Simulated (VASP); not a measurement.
# MoS2 (P-3m1) in VASP: a series of runs

MoS2 is run at these levels: r2SCAN; tasks: single point.

Everything below comes from runs of VASP 6.6.1. Logs are shortened: lines on timing, memory, paths and dates and some standing lists are left out, and cuts for length are marked.

**1. The cell of the first run**

Symmetry: P-3m1, No. 164, trigonal system. Conventional cell: a = 3.162 Å, b = 3.162 Å, c = 6.184 Å, α = 90.00°, β = 90.00°, γ = 120.00°. Mo (site symmetry -3m) has 6 S at 2.37 Å and 6 Mo at 3.16 Å within 3.2 Å. S (site symmetry 3m) has 3 Mo at 2.37 Å and 6 S at 3.16 Å within 3.2 Å.

**2. Single point, r2SCAN**

Input file POSCAR:

```
MoS2
1.0
    3.1615794509      0.0000000000      0.0000000000
   -1.5807897255      2.7380081205      0.0000000000
    0.0000000000      0.0000000000      6.1836112739
Mo S
1 2
Direct
    0.0000000000      0.0000000000      0.5000000000
    0.6666666667      0.3333333333      0.7446806800
    0.3333333333      0.6666666667      0.2553193200
```

Input file INCAR.step1:

```
SYSTEM = MoS2
PREC = Accurate ; ENCUT = 520
ISMEAR = -1 ; SIGMA = 0.05
LREAL = .FALSE. ; LASPH = .TRUE.
NELM = 80 ; NBANDS = 20
GGA = PE ; ALGO = Normal
EDIFF = 1E-4 ; LWAVE = .TRUE.
LCHARG = .FALSE.
```

Input file INCAR.step2:

```
SYSTEM = MoS2
PREC = Accurate ; ENCUT = 520
EDIFF = 1E-6 ; ISMEAR = -1
SIGMA = 0.05 ; LREAL = .FALSE.
LASPH = .TRUE. ; NELM = 80
ALGO = Normal ; ISIF = 2
LWAVE = .FALSE. ; LCHARG = .FALSE.
METAGGA = R2SCAN ; LMIXTAU = .TRUE.
NBANDS = 20 ; ISTART = 1
```

Input file KPOINTS:

```
Automatic mesh
0
G
  9 9 4
  0 0 0
```

Potentials or basis: VASP PAW PBE potentials, release 64 (Mo_sv, S).

The run is started by

```
cat potpaw_PBE.64/Mo_sv/POTCAR potpaw_PBE.64/S/POTCAR > POTCAR
cp INCAR.step1 INCAR
mpirun -np 1 vasp_std > vasp.out
cp INCAR.step2 INCAR
mpirun -np 1 vasp_std > vasp.out
```

OUTCAR:

```text
SYSTEM = MoS2
   PREC = Accurate
   ENCUT = 520
   EDIFF = 1E-6
   ISMEAR = -1
   LREAL = .FALSE.
   LASPH = .TRUE.
   NELM = 80
   ISIF = 2
   METAGGA = R2SCAN
   ISTART = 1

 ion  position               nearest neighbor table
   1  0.000  0.000  0.500-   2 2.37   3 2.37   3 2.37   2 2.37   2 2.37   3 2.37
   2  0.667  0.333  0.745-   1 2.37   1 2.37   1 2.37
   3  0.333  0.667  0.255-   1 2.37   1 2.37   1 2.37

  LATTYP: Found a hexagonal cell.
 ALAT       =     3.1615794509
 C/A-ratio  =     1.9558614199

  Lattice vectors:

 A1 = (   3.1615794509,   0.0000000000,   0.0000000000)
 A2 = (  -1.5807897255,   2.7380081205,   0.0000000000)
 A3 = (   0.0000000000,   0.0000000000,   6.1836112739)

Analysis of symmetry for initial positions (statically):
=====================================================================
 Subroutine PRICEL returns:
 Original cell was already a primitive cell.

 Routine SETGRP: Setting up the symmetry group for a
 hexagonal supercell.

 Subroutine GETGRP returns: Found 12 space group operations
 (whereof 12 operations were pure point group operations)
 out of a pool of 24 trial point group operations.

The static configuration has the point symmetry D_3d.

Analysis of symmetry for dynamics (positions and initial velocities):
=====================================================================
 Subroutine PRICEL returns:
 Original cell was already a primitive cell.

 Routine SETGRP: Setting up the symmetry group for a
 hexagonal supercell.

 Subroutine GETGRP returns: Found 12 space group operations
 (whereof 12 operations were pure point group operations)
 out of a pool of 24 trial point group operations.

The dynamic configuration has the point symmetry D_3d.

 Subroutine INISYM returns: Found 12 space group operations
 (whereof 12 operations are pure point group operations),
 and found     1 'primitive' translations

----------------------------------------------------------------------------------------

                                     Primitive cell

  volume of cell :      53.5280

  direct lattice vectors                    reciprocal lattice vectors
     3.161579451  0.000000000  0.000000000     0.316297602  0.182614506  0.000000000
    -1.580789726  2.738008120  0.000000000     0.000000000  0.365229012  0.000000000
     0.000000000  0.000000000  6.183611274     0.000000000  0.000000000  0.161717798
[... 82 lines left out ...]
   LSORBIT =      F    spin-orbit coupling
   LASPH  =      T    aspherical Exc in radial PAW
   ENCUT  =  520.0 eV  38.22 Ry    6.18 a.u.   5.88  5.88 11.50*2*pi/ulx,y,z
   NELM   =     80;   NELMIN=  2; NELMDL=  0     # of ELM steps
   EDIFF  = 0.1E-05   stopping-criterion for ELM
   LREAL  =      F    real-space projection
   EDIFFG = 0.1E-04   stopping-criterion for IOM
   NSW    =      0    number of steps for IOM
   IBRION =     -1    ionic relax: 0-MD 1-quasi-New 2-CG
   NFREE  =      0    steps in history (QN), initial steepest desc. (CG)
   ISIF   =      2    stress and relaxation
   ISYM   =      2    0-nonsym 1-usesym 2-fastsym
   POTIM  = 0.5000    time-step for ionic-motion
   TEBEG  =    0.0;   TEEND  =   0.0 temperature during run
   PSTRESS=    0.0 pullay stress
   NELECT =      26.0000    total number of electrons
   NUPDOWN=      -1.0000    fix difference up-down
   EMIN   =  10.00;   EMAX   =-10.00  energy-range for DOS
   EFERMI =   0.00;   METHOD = LEGACY
   ISMEAR =    -1;   SIGMA  =   0.05  broadening in eV -4-tet -1-fermi 0-gaus
   EFERMI_NEDOS =   21; number of points for ismear=-14 and -15
   IALGO  =     38    algorithm
   IMIX   =      4    mixing-type and parameters
     AMIX     =   0.40;   BMIX     =  1.00
     AMIX_MAG =   1.60;   BMIX_MAG =  1.00
  volume/ion in A,a.u.               =      17.84       120.41
  Fermi-wavevector in a.u.,A,eV,Ry     =   1.286883  2.431856 22.532159  1.656067
  Thomas-Fermi vector in A             =   2.418930
   LORBIT       =      0    0 simple, 1 ext, 2 COOP (PROOUT), +10 PAW based schemes
   METAGGA = R2SCAN    functional components
   LHFCALC =     F    Hartree Fock is set to
   AEXX    =    0.0000 exact exchange contribution
   IVDW    =     0    specifies the selected vdW correction
   LEPSILON=     F    determine dielectric tensor
   LRPA    =     F    only Hartree local field effects (RPA)
 non-spin polarized calculation
  energy-cutoff  :      520.00
  volume of cell :       53.53
 maximum number of plane-waves:      1458
   NGX = 11   NGY = 11   NGZ = 23

 number of electron      25.9999998 magnetization

 Free energy of the ion-electron system (eV)
  ---------------------------------------------------
  ext. energy  EPLUGINS =         0.00000000
  ---------------------------------------------------
  free energy    TOTEN  =       -44.06247356 eV

  energy without entropy =      -44.05462092  energy(sigma->0) =      -44.05854724

 E-fermi :   7.6468     XC(G=0): -11.4319

 val. band max:        7.6440724047   @ k =   0.3333   0.2222   0.0000
 cond. band min:       7.8298873961   @ k =  -0.1111   0.3333   0.2500
 fundamental gap:      0.1858149914
 Fermi energy:         7.6467639279

 k-point     1 :       0.0000    0.0000    0.0000
  band No.  band energies     occupation
      1     -56.1231      2.00000
      2     -29.4910      2.00000
      3     -29.3883      2.00000
      4     -29.3883      2.00000
      5      -8.3597      2.00000
      6      -6.6537      2.00000
[... 541 lines left out ...]
     19      16.5023      0.00000
     20      16.8169      0.00000

 [... further k-points ...]

------------------------ aborting loop because EDIFF is reached ----------------------------------------

  FORCE on cell =-STRESS in cart. coord.  units (eV):
  Direction    XX          YY          ZZ          XY          YZ          ZX
  --------------------------------------------------------------------------------------
  -------------------------------------------------------------------------------------
  Total        3.0582329      3.0582329      3.6107625     -0.0000000      0.0000000     -0.0000000
  in kB       91.5377271     91.5377271    108.0758078     -0.0000000      0.0000000     -0.0000000
  external PRESSURE =      97.0504207 kB  Pullay stress =       0.0000000 kB

 VOLUME and BASIS-vectors are now :
 -----------------------------------------------------------------------------
  energy-cutoff  :      520.00
  volume of cell :       53.53
      direct lattice vectors                 reciprocal lattice vectors
     3.161579451  0.000000000  0.000000000     0.316297602  0.182614506  0.000000000
    -1.580789726  2.738008120  0.000000000     0.000000000  0.365229012  0.000000000
     0.000000000  0.000000000  6.183611274     0.000000000  0.000000000  0.161717798

 POSITION                                       TOTAL-FORCE (eV/Angst)
 -----------------------------------------------------------------------------------
      0.00000      0.00000      3.09181         0.000000      0.000000      0.000000
      1.58079      0.91267      4.60482         0.000000      0.000000      1.177405
     -0.00000      1.82534      1.57880        -0.000000     -0.000000     -1.177405
 -----------------------------------------------------------------------------------
    total drift:                                0.000000     -0.000000      0.000000

  FREE ENERGIE OF THE ION-ELECTRON SYSTEM (eV)
  ---------------------------------------------------
  free  energy   TOTEN  =       -44.0624735590 eV

  energy  without entropy=      -44.0546209198  energy(sigma->0) =      -44.05854724
```

OUTCAR.step1:

```text
SYSTEM = MoS2
   PREC = Accurate
   ENCUT = 520
   ISMEAR = -1
   LREAL = .FALSE.
   LASPH = .TRUE.
   NELM = 80
[... 775 lines left out ...]
      0.00000      0.00000      3.09181         0.000000      0.000000      0.000000
      1.58079      0.91267      4.60482        -0.000000      0.000000      1.343009
     -0.00000      1.82534      1.57880         0.000000      0.000000     -1.343009
 -----------------------------------------------------------------------------------
    total drift:                                0.000000     -0.000000      0.000000

  FREE ENERGIE OF THE ION-ELECTRON SYSTEM (eV)
  ---------------------------------------------------
  free  energy   TOTEN  =       -20.8946334581 eV

  energy  without entropy=      -20.8867555073  energy(sigma->0) =      -20.89069448
```

OSZICAR.step1:

```text
N       E                     dE             d eps       ncg     rms          rms(c)
DAV:   1     0.195326217537E+03    0.19533E+03   -0.15028E+04  1824   0.123E+03
DAV:   2    -0.149415368557E+02   -0.21027E+03   -0.20528E+03  2104   0.320E+02
DAV:   3    -0.222965447086E+02   -0.73550E+01   -0.72778E+01  2136   0.567E+01
DAV:   4    -0.223841816067E+02   -0.87637E-01   -0.87566E-01  2116   0.645E+00
DAV:   5    -0.223854472215E+02   -0.12656E-02   -0.12654E-02  2156   0.768E-01    0.261E+01
DAV:   6    -0.213212576989E+02    0.10642E+01   -0.12814E+01  1808   0.201E+01    0.994E+00
DAV:   7    -0.210403386936E+02    0.28092E+00   -0.52675E+00  1776   0.123E+01    0.675E+00
DAV:   8    -0.208935325431E+02    0.14681E+00   -0.79741E-01  1936   0.500E+00    0.191E+00
DAV:   9    -0.208960763688E+02   -0.25438E-02   -0.28739E-02  2024   0.105E+00    0.689E-01
DAV:  10    -0.208946791341E+02    0.13972E-02   -0.12887E-02  1936   0.702E-01    0.112E-01
DAV:  11    -0.208946334581E+02    0.45676E-04   -0.91146E-04  1980   0.205E-01
   1 F= -.20894633E+02 E0= -.20890694E+02  d E =-.787795E-02
```

Wall time 74 s (1 thread of Intel Xeon 6975P-C (Granite Rapids), shared host); peak memory 0.19 GiB.

What came out:

```yaml
Free_energy: -44.0625 eV
Pressure: 9.7 GPa
Largest_force: 1.177 eV/Å
Band_gap_on_the_k_mesh: zero (bands 13 and 14 overlap by 1.21 eV)
```

Forces on the atoms (eV/Å):
```
Mo   0.000  0.000  0.000
S    0.000  0.000  1.177
S    0.000  0.000 -1.177
```

Levels at points of the mesh, in eV from the Fermi level:
| k point | band 9 | band 10 | band 11 | band 12 | band 13 | band 14 | band 15 | band 16 | band 17 | band 18 |
| --- | --- | --- | --- | --- | --- | --- | --- | --- | --- | --- |
| (0.00, 0.00, 0.00) | -4.57 | -2.11 | -1.24 | -1.11 | -1.11 | -0.38 | -0.38 | 3.60 | 3.60 | 6.64 |
| (0.00, 0.00, 0.50) | -4.56 | -4.05 | -1.12 | -1.12 | -0.46 | -0.46 | -0.03 | 3.80 | 3.80 | 6.42 |

Caveat: the cell stands under pressure; the PAW data sets were made with another functional, which shifts forces and pressure a little.

**3. Single point, r2SCAN**

This run uses another cell than the first one, of 18.22 Å³/atom.

Input file POSCAR:

```
MoS2
1.0
    3.1838448285      0.0000000000      0.0000000000
   -1.5919224143      2.7572905031      0.0000000000
    0.0000000000      0.0000000000      6.2271592669
Mo S
1 2
Direct
    0.0000000000      0.0000000000      0.5000000000
    0.6666666667      0.3333333333      0.7446806800
    0.3333333333      0.6666666667      0.2553193200
```

Input file INCAR.step1:

```
SYSTEM = MoS2
PREC = Accurate
ENCUT = 520
ISMEAR = -1
SIGMA = 0.05
LREAL = .False.
LASPH = .True.
NELM = 100
NBANDS = 20
GGA = PE
ALGO = Normal
EDIFF = 1E-4
LWAVE = .True.
LCHARG = .False.
```

Input file INCAR.step2:

```
SYSTEM = MoS2
PREC = Accurate
ENCUT = 520
EDIFF = 1E-6
ISMEAR = -1
SIGMA = 0.05
LREAL = .False.
LASPH = .True.
NELM = 100
ALGO = Normal
ISIF = 2
LWAVE = .False.
LCHARG = .False.
METAGGA = R2SCAN
LMIXTAU = .True.
NBANDS = 20
ISTART = 1
```

Input file KPOINTS:

```
Automatic mesh
0
Gamma
  9 9 4
  0 0 0
```

Potentials or basis: VASP PAW PBE potentials, release 64 (Mo_sv, S).

The run is started by

```
cat potpaw_PBE.64/Mo_sv/POTCAR potpaw_PBE.64/S/POTCAR > POTCAR
cp INCAR.step1 INCAR
mpirun -np 1 vasp_std > vasp.out
cp INCAR.step2 INCAR
mpirun -np 1 vasp_std > vasp.out
```

Run time: 69 s. Hardware: 1 thread of Intel Xeon 6975P-C (Granite Rapids), shared host; peak memory 0.19 GiB.

The run converged. Its results:

| Item | Value |
| --- | --- |
| Free energy | -44.1188 eV |
| Pressure | 6.1 GPa |
| Largest force | 0.786 eV/Å |
| Band gap on the k mesh | zero (bands 13 and 14 overlap by 1.21 eV) |

Forces on the atoms (eV/Å):
```
Mo   0.000  0.000  0.000
S    0.000  0.000  0.786
S    0.000  0.000 -0.786
```

Stress tensor (GPa, compression positive):
```
5.70 0.00 0.00
0.00 5.70 0.00
0.00 0.00 6.97
```

Levels at points of the mesh, in eV from the Fermi level:
```
           k point  band 9  band 10  band 11  band 12  band 13  band 14  band 15  band 16  band 17  band 18
(0.00, 0.00, 0.00)   -4.47    -2.08    -1.18    -1.07    -1.07    -0.40    -0.40     3.51     3.51     6.64
(0.00, 0.00, 0.50)   -4.46    -3.97    -1.08    -1.08    -0.47    -0.47    -0.05     3.69     3.69     6.46
```

Caveat: the cell stands under pressure; the PAW data sets were made with another functional, which shifts forces and pressure a little.

**4. Single point, r2SCAN**

This run uses another cell than the first one, of 18.60 Å³/atom.

Input file POSCAR:

```
MoS2
1.0
    3.2058030729      0.0000000000      0.0000000000
   -1.6029015365      2.7763069006      0.0000000000
    0.0000000000      0.0000000000      6.2701065500
Mo S
1 2
Direct
    0.0000000000      0.0000000000      0.5000000000
    0.6666666667      0.3333333333      0.7446806800
    0.3333333333      0.6666666667      0.2553193200
```

Input file INCAR.step1:

```
PREC = Accurate ; ENCUT = 520
ISMEAR = -1 ; SIGMA = 0.05
LREAL = F ; LASPH = T
NELM = 80 ; NBANDS = 20
GGA = PE ; ALGO = Normal
EDIFF = 1E-4 ; LWAVE = T
LCHARG = F
```

Input file INCAR.step2:

```
PREC = Accurate ; ENCUT = 520
EDIFF = 1E-7 ; ISMEAR = -1
SIGMA = 0.05 ; LREAL = F
LASPH = T ; NELM = 80
ALGO = Normal ; ISIF = 2
LWAVE = F ; LCHARG = T
METAGGA = R2SCAN ; LMIXTAU = T
LELF = T ; LVHAR = T
NBANDS = 20 ; ISTART = 1
```

Input file KPOINTS:

```
Automatic mesh
0
Gamma
  9 9 4
```

The run is started by

```
cat potpaw_PBE.64/Mo_sv/POTCAR potpaw_PBE.64/S/POTCAR > POTCAR
cp INCAR.step1 INCAR
mpirun -np 1 vasp_std > vasp.out
cp INCAR.step2 INCAR
mpirun -np 1 vasp_std > vasp.out
```

It took 1.9 min on 1 thread of Intel Xeon 6975P-C (Granite Rapids), shared host; peak memory 0.19 GiB.

Results (log left out):

| Item | Value |
| --- | --- |
| Free energy | -44.1509 eV |
| Pressure | 2.9 GPa |
| Largest force | 0.423 eV/Å |
| Band gap on the k mesh | zero (bands 13 and 14 overlap by 1.20 eV) |

Forces in eV/Å, atoms in the order of the input:
```
Mo   0.000  0.000  0.000
S    0.000  0.000  0.423
S    0.000  0.000 -0.423
```

Stress tensor (GPa, compression positive):
```
2.59 0.00 0.00
0.00 2.59 0.00
0.00 0.00 3.52
```

Levels at points of the mesh, in eV from the Fermi level:
| k point | band 9 | band 10 | band 11 | band 12 | band 13 | band 14 | band 15 | band 16 | band 17 | band 18 |
| --- | --- | --- | --- | --- | --- | --- | --- | --- | --- | --- |
| (0.00, 0.00, 0.00) | -4.37 | -2.05 | -1.12 | -1.03 | -1.03 | -0.42 | -0.42 | 3.42 | 3.42 | 6.63 |
| (0.00, 0.00, 0.50) | -4.36 | -3.88 | -1.04 | -1.04 | -0.49 | -0.49 | -0.06 | 3.60 | 3.60 | 6.50 |

Caveat: the PAW data sets were made with another functional, which shifts forces and pressure a little.

**5. Summary**

```tsv
cell	gap on the mesh (eV)	pressure (GPa)	largest force (eV/Å)
a = 3.162, b = 3.162, c = 6.184 Å, angles 90.0, 90.0, 120.0°, 3 atoms	none	9.7	1.18
a = 3.184, b = 3.184, c = 6.227 Å, angles 90.0, 90.0, 120.0°, 3 atoms	none	6.1	0.79
a = 3.206, b = 3.206, c = 6.270 Å, angles 90.0, 90.0, 120.0°, 3 atoms	none	2.9	0.42
```

Alike in all rows: task single point; level r2SCAN; potentials or basis VASP PAW PBE potentials, release 64 (Mo_sv, S); no spin polarisation; k mesh 9 × 9 × 4; cutoff (eV) 520; smearing fermi-dirac 0.05 eV.

Caveats: the PAW data sets were made with another functional, which shifts forces and pressure a little; the cell stands under pressure (at least some runs).

Total energies depend on the potentials used, so only differences within one code and one set of settings carry meaning.

The gap in the log of VASP goes by the Fermi energy; the results here count the filled bands.